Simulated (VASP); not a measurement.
Set up this calculation in VASP 6.6.1, as the native input.

- Task: single point
- Functional: PBE
- Potentials or basis: VASP PAW PBE potentials, release 64 (Zn, Cd, Se, S)
- Cutoff: 520 eV
- k mesh: 4 × 4 × 4
- Occupations: gaussian, width 0.02 eV
- Spin: no spin polarisation
- Dipole correction: no
- Further INCAR settings: LREAL = Auto; ALGO = Normal; EDIFF = 1e-07; NBANDS = 86

The structure of ZnCd3Se2S2 lies in POSCAR:

```
ZnCd3Se2S2
1.0
    8.1602293103      0.0000000000      0.0000000000
    0.0000000000      7.0401265470      0.0000000000
    0.0000000000      0.0000000000      6.6387140820
Zn Cd Se S
2 6 4 4
Direct
    0.5000000000      0.1585268818      0.5086405567
    0.0000000000      0.8414731182      0.0086405567
    0.2514748845      0.6775719532      0.4917506317
    0.7485251155      0.6775719532      0.4917506317
    0.0000000000      0.1533064856      0.5063278475
    0.5000000000      0.8466935144      0.0063278475
    0.2485251155      0.3224280468      0.9917506317
    0.7514748845      0.3224280468      0.9917506317
    0.7371967567      0.3242626656      0.3827646019
    0.2628032433      0.3242626656      0.3827646019
    0.2371967567      0.6757373344      0.8827646019
    0.7628032433      0.6757373344      0.8827646019
    0.0000000000      0.8298183479      0.3533603339
    0.5000000000      0.8559399076      0.3826407946
    0.5000000000      0.1701816521      0.8533603339
    0.0000000000      0.1440600924      0.8826407946
```

These files were run (other wordings do the same):

INCAR

```
SYSTEM = ZnCd3Se2S2
PREC = Accurate ; ENCUT = 520
EDIFF = 1E-7 ; ISMEAR = 0
SIGMA = 0.02 ; LREAL = Auto
LASPH = .True. ; NELM = 60
ALGO = Normal ; ISIF = 2
LWAVE = .False. ; LCHARG = .False.
GGA = PE ; NBANDS = 86
```

KPOINTS

```
regular mesh
0
Gamma
  4 4 4
  0 0 0
```

Potentials or basis: VASP PAW PBE potentials, release 64 (Zn, Cd, Se, S).

Launch:

```console
$ cat potpaw_PBE.64/Zn/POTCAR potpaw_PBE.64/Cd/POTCAR potpaw_PBE.64/Se/POTCAR potpaw_PBE.64/S/POTCAR > POTCAR
$ mpirun -np 1 vasp_std > vasp.out
```

It gave:

```json
{
  "Pressure": "6.5 GPa",
  "Largest force": "0.034 eV/Å",
  "Band gap on the k mesh": "1.19 eV"
}
```

Caveat: the cell stands under pressure.

Run time: 27 min on 1 thread of Oxide Virtual Turin-like Processor, on a shared host, peak memory 0.73 GiB.
